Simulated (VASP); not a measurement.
# GaP (R-3m) in VASP: notebook

The runs below take GaP through single point, with LDA.

All numbers are computed with VASP 6.6.1; they aren't measurements. Logs are shortened: lines on timing, memory, paths and dates and some standing lists are left out, and cuts for length are marked.

## 1. The cell of the first run

The structure is trigonal, space group R-3m (No. 166). The conventional cell has a = 4.186 Å, b = 4.186 Å, c = 16.626 Å, α = 90.00°, β = 90.00°, γ = 120.00°. Within 2.8 Å of Ga (site symmetry 3m) lie 1 Ga at 2.15 Å and 3 P at 2.53 Å. P (site symmetry 3m) has 1 P at 1.91 Å and 3 Ga at 2.53 Å within 2.6 Å.

## 2. Single point, LDA

INCAR

```
SYSTEM = GaP
ALGO = Normal ; EDIFF = 1E-6
ENCUT = 500 ; GGA_COMPAT = .False.
ISIF = 2 ; ISMEAR = 1
LASPH = .True. ; LCHARG = .True.
LELF = .True. ; LREAL = .False.
LVHAR = .True. ; LWAVE = .False.
NBANDS = 26 ; NELM = 120
PREC = Accurate ; SIGMA = 0.05
```

KPOINTS

```
k-points
0
Gamma
  12 12 12
  0 0 0
```

POSCAR

```
GaP
1.0
    2.0930496487      1.2084227781      5.5419041460
   -2.0930496487      1.2084227781      5.5419041460
    0.0000000000     -2.4168455562      5.5419041460
Ga P
2 2
Direct
    0.4353720000      0.4353720000      0.4353720000
    0.5646280000      0.5646280000      0.5646280000
    0.0573890000      0.0573890000      0.0573890000
    0.9426110000      0.9426110000      0.9426110000
```

Potentials or basis: VASP PAW LDA potentials, release 64 (Ga_d, P).

Launch:

```console
cat potpaw_LDA.64/Ga_d/POTCAR potpaw_LDA.64/P/POTCAR > POTCAR
mpirun -np 1 vasp_std > vasp.out
```

OUTCAR:

```text
SYSTEM = GaP
   EDIFF = 1E-6
   ENCUT = 500
   ISIF = 2
   ISMEAR = 1
   LASPH = .True.
   LREAL = .False.
   NELM = 120
   PREC = Accurate

 ion  position               nearest neighbor table
   1  0.435  0.435  0.435-   2 2.15   3 2.53   3 2.53   3 2.53
   2  0.565  0.565  0.565-   1 2.15   4 2.53   4 2.53   4 2.53
   3  0.057  0.057  0.057-   4 1.91   1 2.53   1 2.53   1 2.53
   4  0.943  0.943  0.943-   3 1.91   2 2.53   2 2.53   2 2.53

  LATTYP: Found a trigonal (rhomboedric) cell.
 ALAT       =     6.0459775062
 COS(alpha) =     0.7603066407

  Lattice vectors:

 A1 = (   2.0930496487,   1.2084227781,   5.5419041460)
 A2 = (  -2.0930496487,   1.2084227781,   5.5419041460)
 A3 = (   0.0000000000,  -2.4168455562,   5.5419041460)

Analysis of symmetry for initial positions (statically):
=====================================================================
 Subroutine PRICEL returns:
 Original cell was already a primitive cell.

 Routine SETGRP: Setting up the symmetry group for a
 trigonal (rhombohedral) supercell.

 Subroutine GETGRP returns: Found 12 space group operations
 (whereof 12 operations were pure point group operations)
 out of a pool of 12 trial point group operations.

The static configuration has the point symmetry D_3d.

Analysis of symmetry for dynamics (positions and initial velocities):
=====================================================================
 Subroutine PRICEL returns:
 Original cell was already a primitive cell.

 Routine SETGRP: Setting up the symmetry group for a
 trigonal (rhombohedral) supercell.

 Subroutine GETGRP returns: Found 12 space group operations
 (whereof 12 operations were pure point group operations)
 out of a pool of 12 trial point group operations.

The dynamic configuration has the point symmetry D_3d.

 Subroutine INISYM returns: Found 12 space group operations
 (whereof 12 operations are pure point group operations),
 and found     1 'primitive' translations

----------------------------------------------------------------------------------------

                                     Primitive cell

  volume of cell :      84.1025

  direct lattice vectors                    reciprocal lattice vectors
     2.093049649  1.208422778  5.541904146     0.238885877  0.137920825  0.060147798
    -2.093049649  1.208422778  5.541904146    -0.238885877  0.137920825  0.060147798
     0.000000000 -2.416845556  5.541904146     0.000000000 -0.275841650  0.060147798

  length of vectors
     6.045977506  6.045977506  6.045977506     0.282323172  0.282323172  0.282323172

  position of ions in fractional coordinates (direct lattice)
     0.435372000  0.435372000  0.435372000
     0.564628000  0.564628000  0.564628000
     0.057389000  0.057389000  0.057389000
     0.942611000  0.942611000  0.942611000

  ion indices of the primitive-cell ions
   primitive index   ion index
                 1           1
                 2           2
                 3           3
                 4           4

----------------------------------------------------------------------------------------

 KPOINTS: k-points

Automatic generation of k-mesh.
 Grid dimensions read from file:
 generate k-points for:   12   12   12

 Generating k-lattice:

  Cartesian coordinates                     Fractional coordinates (reciprocal lattice)
     0.019907156  0.011493402  0.005012317     0.083333333 -0.000000000 -0.000000000
    -0.019907156  0.011493402  0.005012317    -0.000000000  0.083333333 -0.000000000
     0.000000000 -0.022986804  0.005012317    -0.000000000 -0.000000000  0.083333333

  Length of vectors
     0.023526931  0.023526931  0.023526931

  Shift w.r.t. Gamma in fractional coordinates (k-lattice)
     0.000000000  0.000000000  0.000000000

 Subroutine IBZKPT returns following result:
 ===========================================

 Found    189 irreducible k-points:

 Following reciprocal coordinates:
            Coordinates               Weight
  0.000000  0.000000  0.000000      1.000000
  0.083333 -0.000000  0.000000      6.000000
  0.166667 -0.000000  0.000000      6.000000
  0.250000  0.000000  0.000000      6.000000
  0.333333 -0.000000  0.000000      6.000000
  0.416667 -0.000000  0.000000      6.000000
[... 16 lines left out ...]
  0.500000  0.166667  0.000000     12.000000
 -0.416667  0.166667 -0.000000     12.000000
 [... further k-points ...]
   k-points           NKPTS =    189   k-points in BZ     NKDIM =    189   number of bands    NBANDS=     26
   number of dos      NEDOS =    301   number of ions     NIONS =      4
   total plane-waves  NPLWV = 110592
   dimension x,y,z NGX =    48 NGY =   48 NGZ =   48
   dimension x,y,z NGXF=    96 NGYF=   96 NGZF=   96
   ions per type =               2   2
   NGX,Y,Z   is equivalent  to a cutoff of  13.20, 13.20, 13.20 a.u.
   NGXF,Y,Z  is equivalent  to a cutoff of  26.40, 26.40, 26.40 a.u.
 SYSTEM =  GaP
   PREC   = accura    normal or accurate (medium, high low for compatibility)
   ISTART =      0    job   : 0-new  1-cont  2-samecut
   ICHARG =      2    charge: 1-file 2-atom 10-const
   ISPIN  =      1    spin polarized calculation?
   LNONCOLLINEAR =      F non collinear calculations
   LSORBIT =      F    spin-orbit coupling
   LASPH  =      T    aspherical Exc in radial PAW
   ENCUT  =  500.0 eV  36.75 Ry    6.06 a.u.  11.02 11.02 11.02*2*pi/ulx,y,z
   NELM   =    120;   NELMIN=  2; NELMDL= -5     # of ELM steps
   EDIFF  = 0.1E-05   stopping-criterion for ELM
   LREAL  =      F    real-space projection
   EDIFFG = 0.1E-04   stopping-criterion for IOM
   NSW    =      0    number of steps for IOM
   IBRION =     -1    ionic relax: 0-MD 1-quasi-New 2-CG
   NFREE  =      0    steps in history (QN), initial steepest desc. (CG)
   ISIF   =      2    stress and relaxation
   ISYM   =      2    0-nonsym 1-usesym 2-fastsym
   POTIM  = 0.5000    time-step for ionic-motion
   TEBEG  =    0.0;   TEEND  =   0.0 temperature during run
   PSTRESS=    0.0 pullay stress
   NELECT =      36.0000    total number of electrons
   NUPDOWN=      -1.0000    fix difference up-down
   EMIN   =  10.00;   EMAX   =-10.00  energy-range for DOS
   EFERMI =   0.00;   METHOD = LEGACY
   ISMEAR =     1;   SIGMA  =   0.05  broadening in eV -4-tet -1-fermi 0-gaus
   EFERMI_NEDOS =   21; number of points for ismear=-14 and -15
   IALGO  =     38    algorithm
   IMIX   =      4    mixing-type and parameters
     AMIX     =   0.40;   BMIX     =  1.00
     AMIX_MAG =   1.60;   BMIX_MAG =  1.00
  volume/ion in A,a.u.               =      21.03       141.89
  Fermi-wavevector in a.u.,A,eV,Ry     =   1.233785  2.331515 20.711129  1.522225
  Thomas-Fermi vector in A             =   2.368501
   LORBIT       =      0    0 simple, 1 ext, 2 COOP (PROOUT), +10 PAW based schemes
   GGA     = CA    functional components
   LHFCALC =     F    Hartree Fock is set to
   AEXX    =    0.0000 exact exchange contribution
   IVDW    =     0    specifies the selected vdW correction
   LEPSILON=     F    determine dielectric tensor
   LRPA    =     F    only Hartree local field effects (RPA)
 non-spin polarized calculation
 Methfessel and Paxton  Order N= 1 SIGMA  =   0.05
  energy-cutoff  :      500.00
  volume of cell :       84.10
 maximum number of plane-waves:      2169
 NGX is ok and might be reduce to    48

 number of electron      36.0000007 magnetization

 Free energy of the ion-electron system (eV)
  ---------------------------------------------------
  ext. energy  EPLUGINS =         0.00000000
  ---------------------------------------------------
  free energy    TOTEN  =       -18.47007047 eV

  energy without entropy =      -18.47019777  energy(sigma->0) =      -18.47011290

 E-fermi :   4.4683     XC(G=0):  -9.9536

 val. band max:        4.4615315036   @ k =   0.2500   0.2500   0.0833
 cond. band min:       4.4732410498   @ k =   0.5000   0.4167   0.0000
 fundamental gap:      0.0117095462
 Fermi energy:         4.4682617740

 k-point     1 :       0.0000    0.0000    0.0000
  band No.  band energies     occupation
      1     -10.8490      2.00000
      2     -10.5125      2.00000
      3     -10.5125      2.00000
      4     -10.3220      2.00000
      5     -10.3220      2.00000
      6     -10.2459      2.00000
[... 18 lines left out ...]
     25      10.2629      0.00000
     26      11.6467      0.00000

 k-point     2 :       0.0833   -0.0000    0.0000
  band No.  band energies     occupation
      1     -10.8485      2.00000
      2     -10.5169      2.00000
      3     -10.5125      2.00000
      4     -10.3234      2.00000
      5     -10.3204      2.00000
      6     -10.2510      2.00000
[... 18 lines left out ...]
     25      10.3284      0.00000
     26      11.9792      0.00000

 k-point     3 :       0.1667   -0.0000    0.0000
  band No.  band energies     occupation
      1     -10.8469      2.00000
      2     -10.5284      2.00000
      3     -10.5123      2.00000
      4     -10.3274      2.00000
      5     -10.3162      2.00000
      6     -10.2631      2.00000
[... 18 lines left out ...]
     25      10.4070      0.00000
     26      12.1188      0.00000

 k-point     4 :       0.2500    0.0000    0.0000
  band No.  band energies     occupation
      1     -10.8449      2.00000
      2     -10.5430      2.00000
      3     -10.5122      2.00000
      4     -10.3328      2.00000
      5     -10.3103      2.00000
      6     -10.2764      2.00000
[... 18 lines left out ...]
     25      10.5339      0.00000
     26      11.8805      0.00000
[... 496 lines left out ...]
      1     -10.8420      2.00000
      2     -10.5521      2.00000
      3     -10.5145      2.00000
      4     -10.3499      2.00000
      5     -10.3179      2.00000
      6     -10.2674      2.00000
[... 18 lines left out ...]
     25      11.2489      0.00000
     26      12.3081      0.00000

 k-point    23 :       0.5000    0.1667    0.0000
  band No.  band energies     occupation
      1     -10.8408      2.00000
      2     -10.5596      2.00000
      3     -10.5148      2.00000
      4     -10.3499      2.00000
      5     -10.3221      2.00000
      6     -10.2675      2.00000
[... 18 lines left out ...]
     25      11.5240      0.00000
     26      12.6230      0.00000

 k-point    24 :      -0.4167    0.1667   -0.0000
  band No.  band energies     occupation
      1     -10.8404      2.00000
      2     -10.5626      2.00000
      3     -10.5152      2.00000
      4     -10.3469      2.00000
      5     -10.3256      2.00000
      6     -10.2676      2.00000
[... 18 lines left out ...]
     25      11.3768      0.00000
     26      12.2029      0.00000

 [... further k-points ...]

------------------------ aborting loop because EDIFF is reached ----------------------------------------

  FORCE on cell =-STRESS in cart. coord.  units (eV):
  Direction    XX          YY          ZZ          XY          YZ          ZX
  --------------------------------------------------------------------------------------
  -------------------------------------------------------------------------------------
  Total       -6.1817089     -6.1817089     20.0721745      0.0000000     -0.0000000      0.0000000
  in kB     -117.7634271   -117.7634271    382.3810070      0.0000000     -0.0000000      0.0000000
  external PRESSURE =      48.9513843 kB  Pullay stress =       0.0000000 kB

 VOLUME and BASIS-vectors are now :
 -----------------------------------------------------------------------------
  energy-cutoff  :      500.00
  volume of cell :       84.10
      direct lattice vectors                 reciprocal lattice vectors
     2.093049649  1.208422778  5.541904146     0.238885877  0.137920825  0.060147798
    -2.093049649  1.208422778  5.541904146    -0.238885877  0.137920825  0.060147798
     0.000000000 -2.416845556  5.541904146     0.000000000 -0.275841650  0.060147798

 POSITION                                       TOTAL-FORCE (eV/Angst)
 -----------------------------------------------------------------------------------
      0.00000      0.00000      7.23837         0.000000     -0.000000     -2.648799
      0.00000      0.00000      9.38734         0.000000      0.000000      2.648799
      0.00000      0.00000      0.95413         0.000000      0.000000      5.739048
      0.00000      0.00000     15.67158         0.000000      0.000000     -5.739048
 -----------------------------------------------------------------------------------
    total drift:                               -0.000000      0.000000      0.000000

  FREE ENERGIE OF THE ION-ELECTRON SYSTEM (eV)
  ---------------------------------------------------
  free  energy   TOTEN  =       -18.4700704664 eV

  energy  without entropy=      -18.4701977717  energy(sigma->0) =      -18.47011290
```

It took 11 min on 1 thread of Oxide Virtual Turin-like, shared host; peak memory 0.45 GiB.

Results:

```
Free energy            : -18.4701 eV
Pressure               : 4.9 GPa
Largest force          : 5.739 eV/Å
Band gap on the k mesh : zero (bands 18 and 19 overlap by 0.66 eV)
```

Forces on the atoms (eV/Å):
```
Ga   0.000  0.000 -2.649
Ga   0.000  0.000  2.649
P    0.000  0.000  5.739
P    0.000  0.000 -5.739
```

Stress tensor (GPa, compression positive):
```
-11.78   0.00   0.00
  0.00 -11.78   0.00
  0.00   0.00  38.24
```

Caveat: the stress differs along the axes, from -12 to 38 GPa; semilocal functionals underestimate gaps, and a narrow one can read as zero; forces of over 1 eV/Å act on the atoms, so gaps and moduli don't describe the material at rest.

(Continued in part 2 of 2.)
